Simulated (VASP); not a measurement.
Runs of VASP 6.6.1 on CuF. The structure is that of space group P6_3/mmc (No. 194), or close to it. The cells are those of the table. 

```csv
task,level,potentials or basis,cell,k mesh,cutoff (eV),gap on the mesh (eV),pressure (GPa),relaxed volume (Å³/atom)
relaxation of cell and atoms,PBE,"VASP PAW PBE potentials, release 64 (Cu, F)","relaxed from a = 2.947, b = 2.947, c = 3.683 Å, angles 90.0, 90.0, 120.0°, 4 atoms",12 × 12 × 6,600,none,0.0,12.72
relaxation of cell and atoms,LDA,"VASP PAW LDA potentials, release 64 (Cu, F)","relaxed from a = 3.536, b = 3.536, c = 5.515 Å, angles 90.0, 90.0, 120.0°, 4 atoms",12 × 12 × 4,600,none,0.0,12.52
single point,r2SCAN,"VASP PAW PBE potentials, release 64 (Cu, F)","a = 3.509, b = 3.509, c = 5.083 Å, angles 90.0, 90.0, 120.0°, 4 atoms",12 × 12 × 6,520,none,(a),-
single point,LDA,"VASP PAW LDA potentials, release 64 (Cu_sv_GW, F_h)","a = 3.435, b = 3.435, c = 4.914 Å, angles 90.0, 90.0, 120.0°, 4 atoms",12 × 12 × 4,1350,none,(b),-
relaxation of cell and atoms,PBEsol,"VASP PAW PBE potentials, release 64 (Cu, F)","relaxed from a = 3.536, b = 3.536, c = 5.515 Å, angles 90.0, 90.0, 120.0°, 4 atoms",12 × 12 × 4,600,none,0.0,13.39
```

Alike in all rows: no spin polarisation; smearing fermi-dirac 0.02 eV.

Task: Fill in the values left out.

Result: (a) 0.2; (b) -0.1.

Caveats: semilocal functionals underestimate gaps, and a narrow one can read as zero; the volume moved by over 15 % at a fixed basis, so the end points are rough (at least some runs); the PAW data sets were made with another functional, which shifts forces and pressure a little (at least some runs).

A gap of «none» marks levels without a gap at the run's occupations.

The runs don't all hold the same shells in valence.

Wall-clock times with 4 atoms in the input: r2SCAN single point, 3.3 min; PBE cell relaxation, 3.6 min; LDA cell relaxation, 5.9 min; LDA single point, 5.9 min; PBEsol cell relaxation, 6.4 min. They ran on one MPI rank of AMD EPYC 7R13 (Zen 3) or Intel Xeon 6975P-C (Granite Rapids). Launch command: `mpirun -np 1 vasp_std > vasp.out`. This isn't a like-for-like benchmark. The hosts were shared with other jobs.
